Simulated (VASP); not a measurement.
# AlGaN2 (P-4m2) in VASP: a series of runs

Runs on AlGaN2. Level: r2SCAN. Tasks: single point.

Everything below comes from runs of VASP 6.6.1. Logs are shortened: lines on timing, memory, paths and dates and some standing lists are left out, and cuts for length are marked.

## Step 1: The cell of the first run

Symmetry: P-4m2, No. 115, tetragonal system. The conventional cell has a = 3.060 Å, b = 3.060 Å, c = 4.312 Å, α = 90.00°, β = 90.00°, γ = 90.00°. Al (site symmetry -4m2) has 4 N at 1.84 Å within 2.4 Å. Within 2.5 Å of Ga (site symmetry -4m2) lie 4 N at 1.90 Å. Within 2.4 Å of N (site symmetry 2mm) lie 2 Al at 1.84 Å and 2 Ga at 1.90 Å.

## Step 2: Single point, r2SCAN (strain -0.025 along x and y, -0.025 along z)

The input, POSCAR:

```
AlGaN2
1.0
    3.0600632595      0.0000000000      0.0000000000
    0.0000000000      3.0600632595      0.0000000000
    0.0000000000      0.0000000000      4.3117978094
Al Ga N
1 1 2
Direct
    0.5000000000      0.5000000000      0.5000000000
    0.0000000000      0.0000000000      0.0000000000
    0.5000000000      0.0000000000      0.7390831705
    0.0000000000      0.5000000000      0.2609168295
```

The input, INCAR.step1:

```
SYSTEM = AlGaN2
ALGO = Normal
EDIFF = 1E-4
ENCUT = 520
GGA = PE
ISMEAR = 0
LASPH = .TRUE.
LCHARG = .FALSE.
LREAL = .FALSE.
LWAVE = .TRUE.
NBANDS = 21
NELM = 80
PREC = Accurate
SIGMA = 0.05
```

The input, INCAR.step2:

```
SYSTEM = AlGaN2
ALGO = Normal
EDIFF = 1E-7
ENCUT = 520
ISIF = 2
ISMEAR = 0
ISTART = 1
LASPH = .TRUE.
LCHARG = .TRUE.
LELF = .TRUE.
LMIXTAU = .TRUE.
LREAL = .FALSE.
LVHAR = .TRUE.
LWAVE = .FALSE.
METAGGA = R2SCAN
NBANDS = 21
NELM = 80
PREC = Accurate
SIGMA = 0.05
```

The input, KPOINTS:

```
k-points
0
G
  8 8 6
  0 0 0
```

Potentials or basis: VASP PAW PBE potentials, release 64 (Al, Ga_d, N).

The run is started by

```console
$ cat potpaw_PBE.64/Al/POTCAR potpaw_PBE.64/Ga_d/POTCAR potpaw_PBE.64/N/POTCAR > POTCAR
$ cp INCAR.step1 INCAR
$ mpirun -np 1 vasp_std > vasp.out
$ cp INCAR.step2 INCAR
$ mpirun -np 1 vasp_std > vasp.out
```

OUTCAR:

```text
SYSTEM = AlGaN2
   EDIFF = 1E-7
   ENCUT = 520
   ISIF = 2
   ISMEAR = 0
   ISTART = 1
   LASPH = .TRUE.
   LREAL = .FALSE.
   METAGGA = R2SCAN
   NELM = 80
   PREC = Accurate

 ion  position               nearest neighbor table
   1  0.500  0.500  0.500-   3 1.84   4 1.84   3 1.84   4 1.84   2 3.05   2 3.05   2 3.05   2 3.05
                             2 3.05   2 3.05   2 3.05   2 3.05
   2  0.000  0.000  0.000-   3 1.90   4 1.90   4 1.90   3 1.90   1 3.05   1 3.05   1 3.05   1 3.05
                             1 3.05   1 3.05   1 3.05   1 3.05
   3  0.500  0.000  0.739-   1 1.84   1 1.84   2 1.90   2 1.90
   4  0.000  0.500  0.261-   1 1.84   1 1.84   2 1.90   2 1.90

  LATTYP: Found a simple tetragonal cell.
 ALAT       =     3.0600632595
 C/A-ratio  =     1.4090551220

  Lattice vectors:

 A1 = (   3.0600632595,   0.0000000000,   0.0000000000)
 A2 = (   0.0000000000,   3.0600632595,   0.0000000000)
 A3 = (   0.0000000000,   0.0000000000,   4.3117978094)

Analysis of symmetry for initial positions (statically):
=====================================================================
 Subroutine PRICEL returns:
 Original cell was already a primitive cell.

 Routine SETGRP: Setting up the symmetry group for a
 simple tetragonal supercell.

 Subroutine GETGRP returns: Found  8 space group operations
 (whereof  8 operations were pure point group operations)
 out of a pool of 16 trial point group operations.

The static configuration has the point symmetry D_2d.

Analysis of symmetry for dynamics (positions and initial velocities):
=====================================================================
 Subroutine PRICEL returns:
 Original cell was already a primitive cell.

 Routine SETGRP: Setting up the symmetry group for a
 simple tetragonal supercell.

 Subroutine GETGRP returns: Found  8 space group operations
 (whereof  8 operations were pure point group operations)
 out of a pool of 16 trial point group operations.

The dynamic configuration has the point symmetry D_2d.

 Subroutine INISYM returns: Found  8 space group operations
 (whereof  8 operations are pure point group operations),
 and found     1 'primitive' translations

----------------------------------------------------------------------------------------

                                     Primitive cell

  volume of cell :      40.3756

  direct lattice vectors                    reciprocal lattice vectors
     3.060063260  0.000000000  0.000000000     0.326790630  0.000000000  0.000000000
     0.000000000  3.060063260  0.000000000     0.000000000  0.326790630  0.000000000
     0.000000000  0.000000000  4.311797809     0.000000000  0.000000000  0.231921821

  length of vectors
     3.060063260  3.060063260  4.311797809     0.326790630  0.326790630  0.231921821

  position of ions in fractional coordinates (direct lattice)
     0.500000000  0.500000000  0.500000000
     0.000000000  0.000000000  0.000000000
     0.500000000  0.000000000  0.739083171
     0.000000000  0.500000000  0.260916829

  ion indices of the primitive-cell ions
   primitive index   ion index
                 1           1
                 2           2
                 3           3
                 4           4

----------------------------------------------------------------------------------------

 KPOINTS: k-points

Automatic generation of k-mesh.
 Grid dimensions read from file:
 generate k-points for:    8    8    6

 Generating k-lattice:

  Cartesian coordinates                     Fractional coordinates (reciprocal lattice)
     0.040848829  0.000000000  0.000000000     0.125000000  0.000000000  0.000000000
     0.000000000  0.040848829  0.000000000     0.000000000  0.125000000  0.000000000
     0.000000000  0.000000000  0.038653637     0.000000000  0.000000000  0.166666667

  Length of vectors
     0.040848829  0.040848829  0.038653637

  Shift w.r.t. Gamma in fractional coordinates (k-lattice)
     0.000000000  0.000000000  0.000000000

 Subroutine IBZKPT returns following result:
 ===========================================
[... 41 lines left out ...]
  energy-cutoff  :      520.00
  volume of cell :       40.38
 maximum number of plane-waves:      1120
 NGX is ok and might be reduce to    24

 number of electron      26.0000025 magnetization

 Free energy of the ion-electron system (eV)
  ---------------------------------------------------
  ext. energy  EPLUGINS =         0.00000000
  ---------------------------------------------------
  free energy    TOTEN  =       -40.89304740 eV

  energy without entropy =      -40.89304740  energy(sigma->0) =      -40.89304740

 E-fermi :   6.5159     XC(G=0): -12.4823

 val. band max:        6.2041858549   @ k =   0.0000   0.0000   0.0000
 cond. band min:      10.0820416932   @ k =   0.5000   0.5000   0.0000
 fundamental gap:      3.8778558383
 Fermi energy:         6.5158833590

 k-point     1 :       0.0000    0.0000    0.0000
  band No.  band energies     occupation
      1     -10.6784      2.00000
      2      -8.7710      2.00000
      3      -7.1129      2.00000
      4      -7.1129      2.00000
      5      -7.0362      2.00000
      6      -6.8249      2.00000
[... 13 lines left out ...]
     20      20.8873      0.00000
     21      23.1978      0.00000

 k-point     2 :       0.1250    0.0000    0.0000
  band No.  band energies     occupation
      1     -10.5292      2.00000
      2      -8.7740      2.00000
      3      -7.1282      2.00000
      4      -7.1092      2.00000
      5      -7.0068      2.00000
      6      -6.8397      2.00000
[... 13 lines left out ...]
     20      20.6612      0.00000
     21      22.5870      0.00000

 k-point     3 :       0.2500    0.0000    0.0000
  band No.  band energies     occupation
      1     -10.1228      2.00000
      2      -8.8013      2.00000
      3      -7.1217      2.00000
      4      -7.1004      2.00000
      5      -6.9224      2.00000
      6      -6.8750      2.00000
[... 13 lines left out ...]
     20      20.0451      0.00000
     21      21.2808      0.00000
[... 457 lines left out ...]
 k-point    23 :       0.3750    0.1250    0.1667
  band No.  band energies     occupation
      1      -9.4437      2.00000
      2      -8.8873      2.00000
      3      -7.1003      2.00000
      4      -7.0052      2.00000
      5      -6.9387      2.00000
      6      -6.6795      2.00000
[... 13 lines left out ...]
     20      19.8387      0.00000
     21      20.1617      0.00000

 k-point    24 :       0.5000    0.1250    0.1667
  band No.  band energies     occupation
      1      -9.1426      2.00000
      2      -9.0116      2.00000
      3      -7.0915      2.00000
      4      -6.9797      2.00000
      5      -6.9551      2.00000
      6      -6.3960      2.00000
[... 13 lines left out ...]
     20      19.8451      0.00000
     21      19.9218      0.00000

 [... further k-points ...]

------------------------ aborting loop because EDIFF is reached ----------------------------------------

  FORCE on cell =-STRESS in cart. coord.  units (eV):
  Direction    XX          YY          ZZ          XY          YZ          ZX
  --------------------------------------------------------------------------------------
  -------------------------------------------------------------------------------------
  Total        4.7132362      4.7132362      4.6741338      0.0000000      0.0000000      0.0000000
  in kB      187.0297058    187.0297058    185.4780536      0.0000000      0.0000000      0.0000000
  external PRESSURE =     186.5124884 kB  Pullay stress =       0.0000000 kB

 VOLUME and BASIS-vectors are now :
 -----------------------------------------------------------------------------
  energy-cutoff  :      520.00
  volume of cell :       40.38
      direct lattice vectors                 reciprocal lattice vectors
     3.060063260  0.000000000  0.000000000     0.326790630  0.000000000  0.000000000
     0.000000000  3.060063260  0.000000000     0.000000000  0.326790630  0.000000000
     0.000000000  0.000000000  4.311797809     0.000000000  0.000000000  0.231921821

 POSITION                                       TOTAL-FORCE (eV/Angst)
 -----------------------------------------------------------------------------------
      1.53003      1.53003      2.15590         0.000000      0.000000      0.000000
      0.00000      0.00000      0.00000         0.000000     -0.000000      0.000000
      1.53003      0.00000      3.18678         0.000000     -0.000000     -0.124206
      0.00000      1.53003      1.12502         0.000000     -0.000000      0.124206
 -----------------------------------------------------------------------------------
    total drift:                               -0.000000      0.000000      0.000000

  FREE ENERGIE OF THE ION-ELECTRON SYSTEM (eV)
  ---------------------------------------------------
  free  energy   TOTEN  =       -40.8930474029 eV

  energy  without entropy=      -40.8930474029  energy(sigma->0) =      -40.89304740
```

Run time: 62 s. Hardware: 1 thread of Intel Xeon 8481C, shared host; peak memory 0.19 GiB.

What came out:

```yaml
Free_energy: -40.8930 eV
Pressure: 18.7 GPa
Largest_force: 0.124 eV/Å
Band_gap_on_the_k_mesh: 3.88 eV (least direct gap 3.97 eV)
```

Forces in eV/Å, atoms in the order of the input:
```
Al   0.000  0.000  0.000
Ga   0.000  0.000  0.000
N    0.000  0.000 -0.124
N    0.000  0.000  0.124
```

Caveat: the cell differs from its parent crystal (strain -0.025 along x and y, -0.025 along z); the cell stands under pressure; the PAW data sets were made with another functional, which shifts forces and pressure a little.

## Step 3: Single point, r2SCAN (strain +0.000 along x and y, -0.050 along z)

The input, POSCAR:

```
AlGaN2
1.0
    3.1385264200      0.0000000000      0.0000000000
    0.0000000000      3.1385264200      0.0000000000
    0.0000000000      0.0000000000      4.2012388912
Al Ga N
1 1 2
Direct
    0.5000000000      0.5000000000      0.5000000000
    0.0000000000      0.0000000000      0.0000000000
    0.5000000000      0.0000000000      0.7390831705
    0.0000000000      0.5000000000      0.2609168295
```

The input, INCAR.step1:

```
SYSTEM = AlGaN2
PREC     = Accurate       ! precision mode
ENCUT    = 520            ! plane-wave cutoff, eV
ISMEAR   = 0              ! smearing method
SIGMA    = 0.05           ! smearing width, eV
LREAL    = .False.        ! projectors in reciprocal space
LASPH    = .True.         ! aspherical terms in the spheres
NELM     = 100            ! most SCF steps
NBANDS   = 21             ! bands
GGA      = PE             ! functional
ALGO     = Normal         ! electronic algorithm
EDIFF    = 1E-4           ! SCF threshold, eV
LWAVE    = .True.         ! write WAVECAR
LCHARG   = .False.        ! write CHGCAR
```

The input, INCAR.step2:

```
SYSTEM = AlGaN2
PREC     = Accurate       ! precision mode
ENCUT    = 520            ! plane-wave cutoff, eV
EDIFF    = 1E-7           ! SCF threshold, eV
ISMEAR   = 0              ! smearing method
SIGMA    = 0.05           ! smearing width, eV
LREAL    = .False.        ! projectors in reciprocal space
LASPH    = .True.         ! aspherical terms in the spheres
NELM     = 100            ! most SCF steps
ALGO     = Normal         ! electronic algorithm
ISIF     = 2              ! what is computed and relaxed
LWAVE    = .False.        ! write WAVECAR
LCHARG   = .True.         ! write CHGCAR
METAGGA  = R2SCAN         ! meta-GGA
LMIXTAU  = .True.       
LELF     = .True.         ! ELF
LVHAR    = .True.       
NBANDS   = 21             ! bands
ISTART   = 1
```

The input, KPOINTS:

```
regular mesh
0
Gamma
  8 8 6
  0 0 0
```

Potentials or basis: VASP PAW PBE potentials, release 64 (Al, Ga_d, N).

The run is started by

```console
$ cat potpaw_PBE.64/Al/POTCAR potpaw_PBE.64/Ga_d/POTCAR potpaw_PBE.64/N/POTCAR > POTCAR
$ cp INCAR.step1 INCAR
$ mpirun -np 1 vasp_std > vasp.out
$ cp INCAR.step2 INCAR
$ mpirun -np 1 vasp_std > vasp.out
```

Run time: 1.7 min. Hardware: 1 thread of Intel Xeon 8481C, shared host; peak memory 0.2 GiB.

Results (log left out):

```yaml
Free_energy: -40.9645 eV
Pressure: 11.8 GPa
Largest_force: 0.206 eV/Å
Band_gap_on_the_k_mesh: 3.83 eV
```

Forces on the atoms (eV/Å):
```
Al   0.000  0.000  0.000
Ga   0.000  0.000  0.000
N    0.000  0.000 -0.206
N    0.000  0.000  0.206
```

Stress tensor (GPa, compression positive):
```
 9.81  0.00  0.00
 0.00  9.81  0.00
 0.00  0.00 15.62
```

Levels at points of the mesh, in eV from the valence-band top:
| k point | band 9 | band 10 | band 11 | band 12 | band 13 | band 14 | band 15 | band 16 | band 17 | band 18 |
| --- | --- | --- | --- | --- | --- | --- | --- | --- | --- | --- |
| (0.00, 0.00, 0.00) | -2.74 | -2.74 | -0.05 | 0.00 | 0.00 | 3.83 | 4.03 | 8.16 | 12.64 | 12.64 |
| (0.50, 0.00, 0.00) | -4.51 | -2.87 | -2.70 | -1.24 | -0.89 | 7.96 | 8.23 | 8.62 | 9.35 | 12.15 |
| (0.50, 0.50, 0.00) | -5.27 | -2.26 | -2.24 | -2.24 | -2.20 | 4.05 | 4.05 | 7.77 | 10.07 | 13.90 |
| (0.00, 0.00, 0.50) | -2.34 | -1.85 | -1.85 | -1.14 | -1.14 | 6.22 | 6.50 | 9.05 | 10.13 | 12.82 |
| (0.50, 0.00, 0.50) | -6.48 | -1.21 | -0.75 | -0.72 | -0.32 | 6.27 | 7.68 | 10.39 | 10.69 | 10.84 |
| (0.50, 0.50, 0.50) | -4.53 | -4.23 | -3.46 | -3.40 | -3.40 | 7.34 | 7.34 | 10.38 | 11.88 | 13.01 |

Caveat: the cell differs from its parent crystal (strain +0.000 along x and y, -0.050 along z); the stress differs along the axes, from 10 to 16 GPa; the PAW data sets were made with another functional, which shifts forces and pressure a little. A k mesh can miss the band edges.

## Step 4: Single point, r2SCAN (strain -0.050 along x and y, +0.050 along z)

The input, POSCAR:

```
AlGaN2
1.0
    2.9816000990      0.0000000000      0.0000000000
    0.0000000000      2.9816000990      0.0000000000
    0.0000000000      0.0000000000      4.6434745640
Al Ga N
1 1 2
Direct
    0.5000000000      0.5000000000      0.5000000000
    0.0000000000      0.0000000000      0.0000000000
    0.5000000000      0.0000000000      0.7390831705
    0.0000000000      0.5000000000      0.2609168295
```

The input, INCAR.step1:

```
SYSTEM = AlGaN2
ALGO     = Normal         ! electronic algorithm
EDIFF    = 1E-4           ! SCF threshold, eV
ENCUT    = 520            ! plane-wave cutoff, eV
GGA      = PE             ! functional
ISMEAR   = 0              ! smearing method
LASPH    = .True.         ! aspherical terms in the spheres
LCHARG   = .False.        ! write CHGCAR
LREAL    = .False.        ! projectors in reciprocal space
LWAVE    = .True.         ! write WAVECAR
NBANDS   = 21             ! bands
NELM     = 100            ! most SCF steps
PREC     = Accurate       ! precision mode
SIGMA    = 0.05           ! smearing width, eV
```

The input, INCAR.step2:

```
SYSTEM = AlGaN2
ALGO     = Normal         ! electronic algorithm
EDIFF    = 1E-6           ! SCF threshold, eV
ENCUT    = 520            ! plane-wave cutoff, eV
ISIF     = 2              ! what is computed and relaxed
ISMEAR   = 0              ! smearing method
ISTART   = 1            
LASPH    = .True.         ! aspherical terms in the spheres
LCHARG   = .False.        ! write CHGCAR
LMIXTAU  = .True.       
LREAL    = .False.        ! projectors in reciprocal space
LWAVE    = .False.        ! write WAVECAR
METAGGA  = R2SCAN         ! meta-GGA
NBANDS   = 21             ! bands
NELM     = 100            ! most SCF steps
PREC     = Accurate       ! precision mode
SIGMA    = 0.05           ! smearing width, eV
```

The input, KPOINTS:

```
k-points
0
Gamma
  8 8 6
  0 0 0
```

The run is started by

```console
$ cat potpaw_PBE.64/Al/POTCAR potpaw_PBE.64/Ga_d/POTCAR potpaw_PBE.64/N/POTCAR > POTCAR
$ cp INCAR.step1 INCAR
$ mpirun -np 1 vasp_std > vasp.out
$ cp INCAR.step2 INCAR
$ mpirun -np 1 vasp_std > vasp.out
```

Run time: 2 min. Hardware: 1 thread of Intel Xeon 8481C, shared host; peak memory 0.2 GiB.

It converged, with:

```yaml
Free_energy: -40.8443 eV
Pressure: 12.0 GPa
Largest_force: 0.058 eV/Å
Band_gap_on_the_k_mesh: 3.53 eV (least direct gap 3.57 eV)
```

Forces in eV/Å, atoms in the order of the input:
```
Al   0.000  0.000  0.000
Ga   0.000  0.000  0.000
N    0.000  0.000  0.058
N    0.000  0.000 -0.058
```

Stress tensor (GPa, compression positive):
```
17.87  0.00  0.00
 0.00 17.87  0.00
 0.00  0.00  0.37
```

Levels at points of the mesh, in eV from the valence-band top:
| k point | band 9 | band 10 | band 11 | band 12 | band 13 | band 14 | band 15 | band 16 | band 17 | band 18 |
| --- | --- | --- | --- | --- | --- | --- | --- | --- | --- | --- |
| (0.00, 0.00, 0.00) | -2.12 | -2.12 | -0.76 | 0.00 | 0.00 | 3.57 | 4.44 | 9.66 | 12.34 | 12.34 |
| (0.50, 0.00, 0.00) | -5.07 | -3.68 | -3.68 | -0.82 | -0.38 | 7.95 | 8.12 | 9.75 | 10.06 | 10.23 |
| (0.50, 0.50, 0.00) | -5.07 | -2.89 | -2.88 | -2.86 | -2.86 | 3.53 | 3.53 | 6.51 | 9.30 | 14.29 |
| (0.00, 0.00, 0.50) | -3.31 | -1.49 | -1.49 | -0.82 | -0.82 | 5.87 | 5.95 | 8.70 | 11.09 | 11.88 |
| (0.50, 0.00, 0.50) | -6.75 | -1.50 | -1.37 | -0.81 | -0.30 | 5.71 | 7.06 | 10.29 | 10.62 | 10.92 |
| (0.50, 0.50, 0.50) | -4.60 | -4.40 | -3.64 | -3.57 | -3.57 | 6.17 | 6.17 | 9.71 | 10.58 | 10.58 |

Caveat: the cell differs from its parent crystal (strain -0.050 along x and y, +0.050 along z); the stress differs along the axes, from 0 to 18 GPa; the PAW data sets were made with another functional, which shifts forces and pressure a little. A k mesh can miss the band edges.

## Step 5: Summary

| cell | gap on the mesh (eV) | pressure (GPa) | largest force (eV/Å) |
| --- | --- | --- | --- |
| a = 3.060, b = 3.060, c = 4.312 Å, 4 atoms | 3.88 | 18.7 | 0.12 |
| a = 3.139, b = 3.139, c = 4.201 Å, 4 atoms | 3.83 | 11.8 | 0.21 |
| a = 2.982, b = 2.982, c = 4.643 Å, 4 atoms | 3.53 | 12.0 | 0.06 |

Alike in all rows: task single point; level r2SCAN; potentials or basis VASP PAW PBE potentials, release 64 (Al, Ga_d, N); no spin polarisation; k mesh 8 × 8 × 6; cutoff (eV) 520; smearing gaussian 0.05 eV.

Caveats: the PAW data sets were made with another functional, which shifts forces and pressure a little; the cell stands under pressure (at least some runs); the stress differs along the axes, from 10 to 16 GPa (at least some runs); the stress differs along the axes, from 0 to 18 GPa (at least some runs).

Total energies depend on the potentials used, so only differences within one code and one set of settings carry meaning.
